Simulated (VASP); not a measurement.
# LaPd2 (I4/mmm) in VASP: a series of runs

The runs below take LaPd2 through single point, with PBE.

Program: VASP 6.6.1. These are calculated values, not measurements. Logs are shortened: lines on timing, memory, paths and dates and some standing lists are left out, and cuts for length are marked.

## Step 1: The cell of the first run

Symmetry: I4/mmm, No. 139, tetragonal system. Conventional cell: a = 3.847 Å, b = 3.847 Å, c = 8.943 Å, α = 90.00°, β = 90.00°, γ = 90.00°. Within 3.9 Å of La (site symmetry 4/mmm) lie 8 Pd at 2.95 Å and 4 La at 3.85 Å. Within 3.6 Å of Pd (site symmetry -4m2) lie 4 Pd at 2.72 Å and 4 La at 2.95 Å.

## Step 2: Single point, PBE

The input, INCAR:

```
SYSTEM = LaPd2
PREC = Accurate ; ENCUT = 520
EDIFF = 1E-6 ; ISMEAR = -1
SIGMA = 0.05 ; LREAL = .FALSE.
LASPH = .TRUE. ; NELM = 60
ALGO = Normal ; ISIF = 2
LWAVE = .FALSE. ; LCHARG = .FALSE.
GGA = PE ; NBANDS = 22
```

The input, KPOINTS:

```
regular mesh
0
G
  8 8 8
  0 0 0
```

The input, POSCAR:

```
LaPd2
1.0
   -1.9237190400      1.9237190400      4.4717310000
    1.9237190400     -1.9237190400      4.4717310000
    1.9237190400      1.9237190400     -4.4717310000
La Pd
1 2
Direct
    0.0000000000      0.0000000000      0.0000000000
    0.2500000000      0.7500000000      0.5000000000
    0.7500000000      0.2500000000      0.5000000000
```

Potentials or basis: VASP PAW PBE potentials, release 64 (La, Pd).

Started as:

```bash
> cat potpaw_PBE.64/La/POTCAR potpaw_PBE.64/Pd/POTCAR > POTCAR
> mpirun -np 1 vasp_std > vasp.out
```

OUTCAR:

```text
SYSTEM = LaPd2
   PREC = Accurate
   ENCUT = 520
   EDIFF = 1E-6
   ISMEAR = -1
   LREAL = .FALSE.
   LASPH = .TRUE.
   NELM = 60
   ISIF = 2
   GGA = PE

 ion  position               nearest neighbor table
   1  0.000  0.000  0.000-   3 2.95   2 2.95   2 2.95   3 2.95   2 2.95   3 2.95   3 2.95   2 2.95

   2  0.250  0.750  0.500-   3 2.72   3 2.72   3 2.72   3 2.72   1 2.95   1 2.95   1 2.95   1 2.95

   3  0.750  0.250  0.500-   2 2.72   2 2.72   2 2.72   2 2.72   1 2.95   1 2.95   1 2.95   1 2.95

  LATTYP: Found a body centered tetragonal cell.
 ALAT       =     3.8474380800
 C/A-ratio  =     2.3245239596

  Lattice vectors:

 A1 = (  -1.9237190400,   1.9237190400,   4.4717310000)
 A2 = (   1.9237190400,  -1.9237190400,   4.4717310000)
 A3 = (   1.9237190400,   1.9237190400,  -4.4717310000)

Analysis of symmetry for initial positions (statically):
=====================================================================
 Subroutine PRICEL returns:
 Original cell was already a primitive cell.

 Routine SETGRP: Setting up the symmetry group for a
 body centered tetragonal supercell.

 Subroutine GETGRP returns: Found 16 space group operations
 (whereof 16 operations were pure point group operations)
 out of a pool of 16 trial point group operations.

The static configuration has the point symmetry D_4h.

Analysis of symmetry for dynamics (positions and initial velocities):
=====================================================================
 Subroutine PRICEL returns:
 Original cell was already a primitive cell.

 Routine SETGRP: Setting up the symmetry group for a
 body centered tetragonal supercell.

 Subroutine GETGRP returns: Found 16 space group operations
 (whereof 16 operations were pure point group operations)
 out of a pool of 16 trial point group operations.

The dynamic configuration has the point symmetry D_4h.

 Subroutine INISYM returns: Found 16 space group operations
 (whereof 16 operations are pure point group operations),
 and found     1 'primitive' translations

----------------------------------------------------------------------------------------

                                     Primitive cell

  volume of cell :      66.1940

  direct lattice vectors                    reciprocal lattice vectors
    -1.923719040  1.923719040  4.471731000     0.000000000  0.259913215  0.111813524
     1.923719040 -1.923719040  4.471731000     0.259913215  0.000000000  0.111813524
     1.923719040  1.923719040 -4.471731000     0.259913215  0.259913215  0.000000000

  length of vectors
     5.234287729  5.234287729  5.234287729     0.282943710  0.282943710  0.367572793

  position of ions in fractional coordinates (direct lattice)
     0.000000000  0.000000000  0.000000000
     0.250000000  0.750000000  0.500000000
     0.750000000  0.250000000  0.500000000

  ion indices of the primitive-cell ions
   primitive index   ion index
                 1           1
                 2           2
                 3           3

----------------------------------------------------------------------------------------

 KPOINTS: regular mesh

Automatic generation of k-mesh.
 Grid dimensions read from file:
 generate k-points for:    8    8    8

 Generating k-lattice:

  Cartesian coordinates                     Fractional coordinates (reciprocal lattice)
     0.000000000  0.032489152  0.013976690     0.125000000  0.000000000  0.000000000
     0.032489152  0.000000000  0.013976690     0.000000000  0.125000000  0.000000000
     0.032489152  0.032489152  0.000000000     0.000000000  0.000000000  0.125000000

  Length of vectors
     0.035367964  0.035367964  0.045946599

  Shift w.r.t. Gamma in fractional coordinates (k-lattice)
     0.000000000  0.000000000  0.000000000

 Subroutine IBZKPT returns following result:
 ===========================================

 Found     59 irreducible k-points:

 Following reciprocal coordinates:
            Coordinates               Weight
  0.000000  0.000000  0.000000      1.000000
  0.125000  0.000000  0.000000      8.000000
  0.250000  0.000000  0.000000      8.000000
  0.375000  0.000000  0.000000      8.000000
  0.500000  0.000000  0.000000      4.000000
  0.125000  0.125000  0.000000      8.000000
[... 16 lines left out ...]
  0.250000  0.125000  0.125000     16.000000
  0.375000  0.125000  0.125000      8.000000
 [... further k-points ...]
   k-points           NKPTS =     59   k-points in BZ     NKDIM =     59   number of bands    NBANDS=     22
   number of dos      NEDOS =    301   number of ions     NIONS =      3
   total plane-waves  NPLWV =  64000
   dimension x,y,z NGX =    40 NGY =   40 NGZ =   40
   dimension x,y,z NGXF=    80 NGYF=   80 NGZF=   80
   ions per type =               1   2
   NGX,Y,Z   is equivalent  to a cutoff of  12.70, 12.70, 12.70 a.u.
   NGXF,Y,Z  is equivalent  to a cutoff of  25.41, 25.41, 25.41 a.u.
 SYSTEM =  LaPd2
   PREC   = accura    normal or accurate (medium, high low for compatibility)
   ISTART =      0    job   : 0-new  1-cont  2-samecut
   ICHARG =      2    charge: 1-file 2-atom 10-const
   ISPIN  =      1    spin polarized calculation?
   LNONCOLLINEAR =      F non collinear calculations
   LSORBIT =      F    spin-orbit coupling
   LASPH  =      T    aspherical Exc in radial PAW
   ENCUT  =  520.0 eV  38.22 Ry    6.18 a.u.   9.73  9.73  9.73*2*pi/ulx,y,z
   NELM   =     60;   NELMIN=  2; NELMDL= -5     # of ELM steps
   EDIFF  = 0.1E-05   stopping-criterion for ELM
   LREAL  =      F    real-space projection
   EDIFFG = 0.1E-04   stopping-criterion for IOM
   NSW    =      0    number of steps for IOM
   IBRION =     -1    ionic relax: 0-MD 1-quasi-New 2-CG
   NFREE  =      0    steps in history (QN), initial steepest desc. (CG)
   ISIF   =      2    stress and relaxation
   ISYM   =      2    0-nonsym 1-usesym 2-fastsym
   POTIM  = 0.5000    time-step for ionic-motion
   TEBEG  =    0.0;   TEEND  =   0.0 temperature during run
   PSTRESS=    0.0 pullay stress
   NELECT =      31.0000    total number of electrons
   NUPDOWN=      -1.0000    fix difference up-down
   EMIN   =  10.00;   EMAX   =-10.00  energy-range for DOS
   EFERMI =   0.00;   METHOD = LEGACY
   ISMEAR =    -1;   SIGMA  =   0.05  broadening in eV -4-tet -1-fermi 0-gaus
   EFERMI_NEDOS =   21; number of points for ismear=-14 and -15
   IALGO  =     38    algorithm
   IMIX   =      4    mixing-type and parameters
     AMIX     =   0.40;   BMIX     =  1.00
     AMIX_MAG =   1.60;   BMIX_MAG =  1.00
  volume/ion in A,a.u.               =      22.06       148.90
  Fermi-wavevector in a.u.,A,eV,Ry     =   1.271323  2.402451 21.990566  1.616261
  Thomas-Fermi vector in A             =   2.404262
   LORBIT       =      0    0 simple, 1 ext, 2 COOP (PROOUT), +10 PAW based schemes
   GGA     = PE    functional components
   LHFCALC =     F    Hartree Fock is set to
   AEXX    =    0.0000 exact exchange contribution
   IVDW    =     0    specifies the selected vdW correction
   LEPSILON=     F    determine dielectric tensor
   LRPA    =     F    only Hartree local field effects (RPA)
 non-spin polarized calculation
  energy-cutoff  :      520.00
  volume of cell :       66.19
 maximum number of plane-waves:      1802
   NGX = 19   NGY = 19   NGZ = 19

 number of electron      31.0000003 magnetization

 Free energy of the ion-electron system (eV)
  ---------------------------------------------------
  ext. energy  EPLUGINS =         0.00000000
  ---------------------------------------------------
  free energy    TOTEN  =       -16.95236505 eV

  energy without entropy =      -16.92940990  energy(sigma->0) =      -16.94088748

 E-fermi :   8.8556     XC(G=0): -11.0768

 val. band max:        8.8442700494   @ k =  -0.1250  -0.1250   0.1250
 cond. band min:       8.8589095986   @ k =  -0.1250   0.5000   0.1250
 fundamental gap:      0.0146395492
 Fermi energy:         8.8556115448

 k-point     1 :       0.0000    0.0000    0.0000
  band No.  band energies     occupation
      1     -23.6465      2.00000
      2      -7.5229      2.00000
      3      -7.2893      2.00000
      4      -7.2893      2.00000
      5       3.2875      2.00000
      6       4.2859      2.00000
[... 14 lines left out ...]
     21      11.1726      0.00000
     22      11.1726      0.00000

 k-point     2 :       0.1250    0.0000    0.0000
  band No.  band energies     occupation
      1     -23.6382      2.00000
      2      -7.5245      2.00000
      3      -7.3872      2.00000
      4      -7.2783      2.00000
      5       3.5178      2.00000
      6       4.3926      2.00000
[... 14 lines left out ...]
     21      11.2048      0.00000
     22      11.2260      0.00000

 k-point     3 :       0.2500    0.0000    0.0000
  band No.  band energies     occupation
      1     -23.6180      2.00000
      2      -7.6174      2.00000
      3      -7.5228      2.00000
      4      -7.2517      2.00000
      5       4.1128      2.00000
      6       4.7090      2.00000
[... 14 lines left out ...]
     21      11.2194      0.00000
     22      11.3073      0.00000

 k-point     4 :       0.3750    0.0000    0.0000
  band No.  band energies     occupation
      1     -23.5977      2.00000
      2      -7.8293      2.00000
      3      -7.5248      2.00000
      4      -7.2250      2.00000
      5       4.8072      2.00000
      6       5.1736      2.00000
[... 14 lines left out ...]
     21      11.3271      0.00000
     22      11.3582      0.00000

 k-point     5 :       0.5000    0.0000    0.0000
  band No.  band energies     occupation
      1     -23.5892      2.00000
      2      -7.9140      2.00000
      3      -7.5249      2.00000
      4      -7.2138      2.00000
      5       5.0536      2.00000
      6       5.3410      2.00000
[... 417 lines left out ...]
 k-point    22 :       0.1250    0.1250    0.1250
  band No.  band energies     occupation
      1     -23.5921      2.00000
      2      -7.6043      2.00000
      3      -7.5475      2.00000
      4      -7.4990      2.00000
      5       4.2655      2.00000
      6       4.9467      2.00000
[... 14 lines left out ...]
     21      11.3246      0.00000
     22      11.3970      0.00000

 k-point    23 :       0.2500    0.1250    0.1250
  band No.  band energies     occupation
      1     -23.5727      2.00000
      2      -7.7876      2.00000
      3      -7.5434      2.00000
      4      -7.4938      2.00000
      5       4.5526      2.00000
      6       4.8564      2.00000
[... 14 lines left out ...]
     21      11.3068      0.00000
     22      11.4982      0.00000

 k-point    24 :       0.3750    0.1250    0.1250
  band No.  band energies     occupation
      1     -23.5646      2.00000
      2      -7.8701      2.00000
      3      -7.5310      2.00000
      4      -7.4922      2.00000
      5       4.8846      2.00000
      6       4.9428      2.00000
[... 14 lines left out ...]
     21      11.3035      0.00000
     22      11.4368      0.00000

 [... further k-points ...]

------------------------ aborting loop because EDIFF is reached ----------------------------------------

  FORCE on cell =-STRESS in cart. coord.  units (eV):
  Direction    XX          YY          ZZ          XY          YZ          ZX
  --------------------------------------------------------------------------------------
  -------------------------------------------------------------------------------------
  Total        3.0175921      3.0175921      2.1131762      0.0000000      0.0000000      0.0000000
  in kB       73.0385541     73.0385541     51.1478464      0.0000000      0.0000000      0.0000000
  external PRESSURE =      65.7416515 kB  Pullay stress =       0.0000000 kB

 VOLUME and BASIS-vectors are now :
 -----------------------------------------------------------------------------
  energy-cutoff  :      520.00
  volume of cell :       66.19
      direct lattice vectors                 reciprocal lattice vectors
    -1.923719040  1.923719040  4.471731000     0.000000000  0.259913215  0.111813524
     1.923719040 -1.923719040  4.471731000     0.259913215  0.000000000  0.111813524
     1.923719040  1.923719040 -4.471731000     0.259913215  0.259913215  0.000000000

 POSITION                                       TOTAL-FORCE (eV/Angst)
 -----------------------------------------------------------------------------------
      0.00000      0.00000      0.00000        -0.000000     -0.000000      0.000000
      1.92372      0.00000      2.23587         0.000000      0.000000      0.000000
      0.00000      1.92372      2.23587        -0.000000      0.000000     -0.000000
 -----------------------------------------------------------------------------------
    total drift:                                0.000000     -0.000000     -0.000000

  FREE ENERGIE OF THE ION-ELECTRON SYSTEM (eV)
  ---------------------------------------------------
  free  energy   TOTEN  =       -16.9523650548 eV

  energy  without entropy=      -16.9294098992  energy(sigma->0) =      -16.94088748
```

Run time: 2.5 min. Hardware: 1 thread of Intel Xeon Platinum 8488C (Sapphire Rapids), shared host; peak memory 0.3 GiB.

Results:

* Free energy: -16.9524 eV
* Pressure: 6.6 GPa
* Band gap on the k mesh: zero (an odd number of electrons rules out a gap without spin polarisation)

Levels at points of the mesh, in eV from the Fermi level:
```csv
k point,band 12,band 13,band 14,band 15,band 16,band 17,band 18,band 19
"(0.00, 0.00, 0.00)",-2.10,-2.10,-0.95,-0.37,0.12,1.35,1.90,1.90
"(0.50, 0.00, 0.00)",-2.88,-2.66,-2.38,-1.88,-0.42,0.17,2.09,2.20
"(0.50, 0.50, 0.00)",-2.15,-1.78,-1.75,-1.34,0.99,1.43,1.91,2.25
"(0.50, 0.50, 0.50)",-1.91,-1.91,-1.74,-0.88,0.12,1.93,2.15,2.28
```

Caveat: the cell stands under pressure; spin-orbit coupling is left out, which moves the levels of the heavy elements.

## Step 3: Single point, PBE

This run uses another cell than the first one, of 22.99 Å³/atom.

The input, INCAR:

```
SYSTEM = LaPd2
PREC     = Accurate       ! precision mode
ENCUT    = 520            ! plane-wave cutoff, eV
EDIFF    = 1E-6           ! SCF threshold, eV
ISMEAR   = -1             ! smearing method
SIGMA    = 0.05           ! smearing width, eV
LREAL    = .False.        ! projectors in reciprocal space
LASPH    = .True.         ! aspherical terms in the spheres
NELM     = 100            ! most SCF steps
ALGO     = Normal         ! electronic algorithm
ISIF     = 2              ! what is computed and relaxed
LWAVE    = .False.        ! write WAVECAR
LCHARG   = .False.        ! write CHGCAR
GGA      = PE             ! functional
NBANDS   = 22             ! bands
```

The input, KPOINTS:

```
Automatic mesh
0
Gamma
  8 8 8
  0 0 0
```

The input, POSCAR:

```
LaPd2
1.0
   -1.9637965200      1.9637965200      4.4717310000
    1.9637965200     -1.9637965200      4.4717310000
    1.9637965200      1.9637965200     -4.4717310000
La Pd
1 2
Direct
    0.0000000000      0.0000000000      0.0000000000
    0.2500000000      0.7500000000      0.5000000000
    0.7500000000      0.2500000000      0.5000000000
```

Potentials or basis: VASP PAW PBE potentials, release 64 (La, Pd).

Started as:

```bash
> cat potpaw_PBE.64/La/POTCAR potpaw_PBE.64/Pd/POTCAR > POTCAR
> mpirun -np 1 vasp_std > vasp.out
```

It took 2.9 min on 1 thread of Intel Xeon Platinum 8488C (Sapphire Rapids), shared host; peak memory 0.31 GiB.

The run converged. Its results:

```
Free energy            : -17.0413 eV
Pressure               : 2.7 GPa
Band gap on the k mesh : zero (an odd number of electrons rules out a gap without spin polarisation)
```

Stress tensor (GPa, compression positive):
```
2.99 0.00 0.00
0.00 2.99 0.00
0.00 0.00 1.98
```

Levels at points of the mesh, in eV from the Fermi level:
```csv
k point,band 13,band 14,band 15,band 16,band 17,band 18,band 19,band 20
"(0.00, 0.00, 0.00)",-2.09,-1.00,-0.30,-0.03,1.50,1.80,1.80,2.14
"(0.50, 0.00, 0.00)",-2.56,-2.30,-1.87,-0.49,0.22,2.04,2.11,2.36
"(0.50, 0.50, 0.00)",-1.80,-1.76,-1.23,1.08,1.44,1.69,2.17,2.24
"(0.50, 0.50, 0.50)",-1.88,-1.68,-0.94,-0.03,1.88,2.10,2.19,2.19
```

Caveat: spin-orbit coupling is left out, which moves the levels of the heavy elements.

The gap in the log of VASP goes by the Fermi energy; the results here count the filled bands.